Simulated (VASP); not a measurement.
# Ca3MgO4 (an interface model): single point with PBEsol

System: Ca3MgO4 (an interface model).

```
O Mg Ca
1.0
     2.38380    2.38380    0.00000
    -2.38380    2.38380    0.00000
     0.00000    0.00000   18.27197
O Mg Ca
8 2 6
Direct
  0.50000 0.50000 0.98950
  0.50000 0.50000 0.21415
  0.50000 0.50000 0.47702
  0.50000 0.50000 0.73746
  0.00000 0.00000 0.09539
  0.00000 0.00000 0.34744
  0.00000 0.00000 0.60787
  0.00000 0.00000 0.87075
  0.00000 0.00000 0.98670
  0.50000 0.50000 0.09819
  0.00000 0.00000 0.21650
  0.00000 0.00000 0.47727
  0.00000 0.00000 0.73821
  0.50000 0.50000 0.34667
  0.50000 0.50000 0.60762
  0.50000 0.50000 0.86838
```

* Program: VASP 6.6.1
* Task: single point
* Functional: PBEsol
* Potentials or basis: VASP PAW PBE potentials, release 64 (O, Mg, Ca_sv)
* Cutoff: 520 eV
* k mesh: 6 × 6 × 1
* Occupations: fermi-dirac, width 0.05 eV
* Spin: no spin polarisation

The pressure is -2.3 GPa. The largest force is 0.054 eV/Å and the band gap on the k mesh is 3.49 eV.

Forces on the atoms (eV/Å):
```
O    0.000  0.000  0.052
O    0.000  0.000 -0.040
O    0.000  0.000  0.000
O    0.000  0.000  0.000
O    0.000  0.000 -0.054
O    0.000  0.000 -0.001
O    0.000  0.000  0.000
O    0.000  0.000  0.039
Mg   0.000  0.000  0.006
Mg   0.000  0.000 -0.005
Ca   0.000  0.000  0.023
Ca   0.000  0.000  0.002
Ca   0.000  0.000  0.005
Ca   0.000  0.000 -0.005
Ca   0.000  0.000 -0.002
Ca   0.000  0.000 -0.021
```

Stress tensor (GPa, compression positive):
```
-3.70  0.00  0.00
 0.00 -3.70  0.00
 0.00  0.00  0.47
```

Levels at points of the mesh, in eV from the valence-band top:
```
           k point  band 53  band 54  band 55  band 56  band 57  band 58  band 59  band 60
(0.00, 0.00, 0.00)    -0.22    -0.13     0.00     0.00     3.49     3.78     3.81     4.27
(0.50, 0.00, 0.00)    -0.58    -0.58    -0.53    -0.53     6.46     6.46     6.62     6.62
(0.50, 0.50, 0.00)    -0.60    -0.60    -0.47    -0.47     3.66     3.66     4.47     4.47
```

Wall time 3.5 min on 1 thread of Intel Xeon 8481C (shared host), peak memory 0.39 GiB.

Caveat: the PAW data sets were made with another functional, which shifts forces and pressure a little.
